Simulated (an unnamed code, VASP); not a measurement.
Two plane-wave programs on SnH

File INCAR:

```
ALGO = Normal
EDIFF = 1E-6
EDIFFG = -0.04
ENCUT = 600
GGA = PE
IBRION = 2
ISIF = 3
ISMEAR = 0
LASPH = T
LCHARG = F
LREAL = F
LWAVE = F
NELM = 60
NSW = 90
PREC = Accurate
SIGMA = 0.1
```

KPOINTS

```
k-points
0
Gamma
  4 4 4
```

POSCAR

```
SnH
1.0
    3.7425878221      0.0000000000      0.0000000000
    0.0000000000      3.7425878221      0.0000000000
    0.0000000000      0.0000000000      4.7290851556
Sn H
2 2
Direct
    0.0000000000      0.5000000000      0.2351000000
    0.5000000000      0.0000000000      0.7649000000
    0.0000000000      0.0000000000      0.0000000000
    0.5000000000      0.5000000000      0.0000000000
```

Input for the unnamed code:

```yaml
crystal:
  lattice:
    - [3.7425878221, 0.0, 0.0]
    - [0.0, 3.7425878221, 0.0]
    - [0.0, 0.0, 4.7290851556]
  atoms:
    - { symbol: Sn, position: [0.0, 0.5, 0.2351] }
    - { symbol: Sn, position: [0.5, 0.0, 0.7649] }
    - { symbol: H, position: [0.0, 0.0, 0.0] }
    - { symbol: H, position: [0.5, 0.5, 0.0] }
basis:
  ecutwfc: 420
kpoints:
  mp_grid: { grid: [4, 4, 4] }
hamiltonian:
  xc: pbe
scf:
  occupations: { method: gaussian, width: 0.1 }
  lower_state_search: "off"
output:
  forces: true
  stress: true
  eigenvalues: true
relax:
  adjacent_minimum: "off"
  f_tol: 0.04
  max_steps: 70
  cell: { stress_tol: 0.4 }
```

Alike in both runs: task relaxation of cell and atoms; functional PBE; k mesh 4 × 4 × 4; occupations gaussian, width 0.1 eV; no spin polarisation.

|  | VASP | unnamed code |
| --- | --- | --- |
| version | VASP 6.6.1 | unnamed code |
| potentials or method | VASP PAW PBE potentials, release 64 (Sn_d, H) | scalar-relativistic, plane waves, PAW |
| plane-wave cutoff (eV) | 600 | 420 |
| valence electrons in the cell | 30 | 30 |

|  | VASP | unnamed code | unnamed code less VASP |
| --- | --- | --- | --- |
| gap on the k mesh at the Fermi level, each at its own relaxed structure (eV) | none | none | - |
| relaxed volume (Å³/atom) | 16.44 | 16.49 | +0.051 |
| relaxed length of the cell vector where the two differ most in proportion (Å) | 3.708 | 3.718 | +0.0098 |

A gap of «none» marks a metal or a gap that the smearing closes.

The k mesh is coarse, so the values compare programs but aren't converged.

Run times:

|  | unnamed code | VASP |
| --- | --- | --- |
| wall time | 4.3 s | not given |
| run on | 1 thread | 1 core |
| processor | Intel Xeon 6975P-C (Granite Rapids) | AMD EPYC 9R45 (Zen 5) |
| launch command | `dft run input.yaml --threads 1 --pin off --max-ram 2560MiB --backend cpu --events-out ev --progress --plain --runs-dir out` | `mpirun -np 1 vasp_std > vasp.out` |

Each run was timed once on a shared host, so it is rough. The unnamed code's time covers its whole relaxation, of 5 steps. The unnamed code was a development build.
